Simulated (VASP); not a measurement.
Crystal: Ge.

```
CELL_PARAMETERS angstrom
-0.02372 2.76076 -0.00285
0.01657 -0.00569 5.46079
5.48784 -0.04743 0.01657
ATOMIC_POSITIONS crystal
Ge 0.49122 0.25628 0.25659
Ge 0.50567 0.74384 0.23524
Ge 0.52611 0.25502 0.75352
Ge 0.47700 0.74486 0.75466
```

| Property | Result |
| --- | --- |
| Program | VASP 6.6.1 |
| Task | relaxation of cell and atoms |
| Functional | PBE |
| Potentials or basis | VASP PAW PBE potentials, release 64 (Ge_d) |
| Cutoff | 600 eV |
| k mesh | 8 × 4 × 4 |
| Occupations | gaussian, width 0.2 eV |
| Spin | no spin polarisation |

At the start: pressure -1.1 GPa; volume 20.68 Å³/atom.

Task: How do energy, volume and symmetry change on relaxing?

Result: Over 14 steps the energy falls by 9.3 meV/atom and the volume is 20.21 Å³/atom (-2.3 %); space group P-1 (No. 2, to 0.1 Å) before, Pbcm (No. 57, to 0.1 Å).

Step by step:
```
step  energy change (eV)  largest force (eV/Å)  pressure (GPa)  volume (Å³)
   1              0.0000                0.3075           -1.09        82.73
   2             -0.0165                0.2520            0.06        81.05
   3             -0.0187                0.2073            0.97        79.89
   4             -0.0289                0.0780            0.62        80.26
   5             -0.0315                0.0759            0.29        80.52
   6             -0.0316                0.0786            0.46        80.56
   7             -0.0335                0.0474           -0.33        81.43
   8             -0.0335                0.0522           -0.29        81.39
   9             -0.0361                0.0234           -0.24        81.32
  10             -0.0366                0.0233           -0.27        81.29
  11             -0.0369                0.0300           -0.23        81.23
  12             -0.0369                0.0271           -0.12        81.25
  13             -0.0369                0.0278           -0.18        81.25
  14             -0.0371                0.0150            0.07        80.85
```

Final structure:
```yaml
crystal:
  lattice:
    - [-0.00170, 2.76260, -0.00009]
    - [0.00036, -0.00018, 5.30060]
    - [5.52123, -0.00335, -0.00005]
  atoms:
    - { symbol: Ge, position: [0.49387, 0.25006, 0.25472] }
    - { symbol: Ge, position: [0.50375, 0.74997, 0.24493] }
    - { symbol: Ge, position: [0.52195, 0.25000, 0.75456] }
    - { symbol: Ge, position: [0.48043, 0.74997, 0.74580] }
```

The PBE cell relaxation behind this (4 atoms in its input) took 36 min of wall time on one MPI rank of Intel Xeon 8259CL. The command was `mpirun -np 1 vasp_std > vasp.out`. The host was shared with other jobs.
